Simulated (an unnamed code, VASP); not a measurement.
One calculation of Ni, two programs

```xyz
2
Lattice="2.4829 0.0000 0.0000 -1.2415 2.1503 0.0000 0.0000 0.0000 4.0886" Properties=species:S:1:pos:R:3 pbc="T T T"
Ni    0.0000    1.4335    3.0665
Ni    1.2415    0.7168    1.0222
```

Alike in both runs: task single point; functional PBE; k mesh 20 × 20 × 10; occupations gaussian, width 0.05 eV; no spin polarisation.

|  | VASP | unnamed code |
| --- | --- | --- |
| version | VASP 6.6.1 | unnamed code |
| potentials or method | VASP PAW PBE potentials, release 64 (Ni) | scalar-relativistic, plane waves, PAW |
| plane-wave cutoff (eV) | 600 | 600 |
| valence electrons in the cell | 20 | 36 |

```csv
,VASP,unnamed code,unnamed code less VASP
gap on the k mesh at the Fermi level (eV),none,none,-
pressure (GPa),-1.1,-1.1,-0.01
"traceless stress, the component that is largest in VASP (GPa)",0.69,0.77,+0.088
```

A gap of «none» marks a metal or a gap that the smearing closes. The functional is the same, so the differences come from potentials, cutoffs and numerics. VASP's potentials hold 20 valence electrons a cell and the unnamed code's 36, so a difference there can come from the potentials and not from the codes.
